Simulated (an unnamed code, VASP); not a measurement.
PbF2: VASP beside the unnamed code

The input INCAR:

```
PREC = Accurate ; ENCUT = 600
EDIFF = 1E-6 ; ISMEAR = 0
SIGMA = 0.05 ; LREAL = False
LASPH = True ; NELM = 120
ALGO = Normal ; ISIF = 2
LWAVE = False ; LCHARG = True
GGA = PE ; LELF = True
LVHAR = True ; ISYM = 0
NBANDS = 21 ; GGA_COMPAT = False
```

The input KPOINTS:

```
regular mesh
0
Gamma
  10 10 10
```

Contents of POSCAR:

```
PbF2
1.0
    2.1210841894      1.2246085277      3.4660246807
   -2.1210841894      1.2246085277      3.4660246807
    0.0000000000     -2.4492170554      3.4660246807
Pb F
1 2
Direct
    0.0000000000      0.0000000000      0.0000000000
    0.2499510902      0.2499510902      0.2499510902
    0.7500489098      0.7500489098      0.7500489098
```

Input for the unnamed code:

```yaml
crystal:
  lattice:
    - [2.121084189379, 1.224608527712, 3.4660246807]
    - [-2.121084189379, 1.224608527712, 3.4660246807]
    - [0.0, -2.449217055424, 3.4660246807]
  atoms:
    - { symbol: Pb, position: [0.0, 0.0, 0.0] }
    - { symbol: F, position: [0.2499510902, 0.2499510902, 0.2499510902] }
    - { symbol: F, position: [0.7500489098, 0.7500489098, 0.7500489098] }
  symmetry: { detect: false }
basis:
  ecutwfc: 420
  ecutrho_ratio: 4
kpoints:
  mp_grid: { grid: [10, 10, 10] }
hamiltonian:
  xc: pbe
scf:
  occupations: { method: gaussian, width: 0.05 }
output:
  forces: true
  stress: true
  write_density: true
  write_potential: true
  elf: true
  volumetric_format: npy
```

Alike in both runs: task single point; functional PBE; k mesh 10 × 10 × 10; occupations gaussian, width 0.05 eV; no spin polarisation.

|  | VASP | unnamed code |
| --- | --- | --- |
| version | VASP 6.6.1 | unnamed code |
| potentials or method | VASP PAW PBE potentials, release 64 (Pb_d, F) | scalar-relativistic, plane waves, PAW |
| plane-wave cutoff (eV) | 600 | 420 |
| valence electrons in the cell | 28 | 28 |

|  | VASP | unnamed code | unnamed code less VASP |
| --- | --- | --- | --- |
| gap on the k mesh at the Fermi level (eV) | 4.43 | 4.43 | +0.002 |
| pressure (GPa) | -0.2 | 0.0 | +0.25 |

Neither program's run includes spin-orbit coupling.

Run times:

- unnamed code: 29 s of wall time on 2 threads of an Arm Neoverse V1, started by `dft run input.yaml --threads 2 --pin off --max-ram 2662MiB --backend cpu --events-out ev --progress --plain --runs-dir out`.

Each time is that of a single run on a shared host, so it is rough. A run may also have computed things that aren't shown. The unnamed code was a development build.
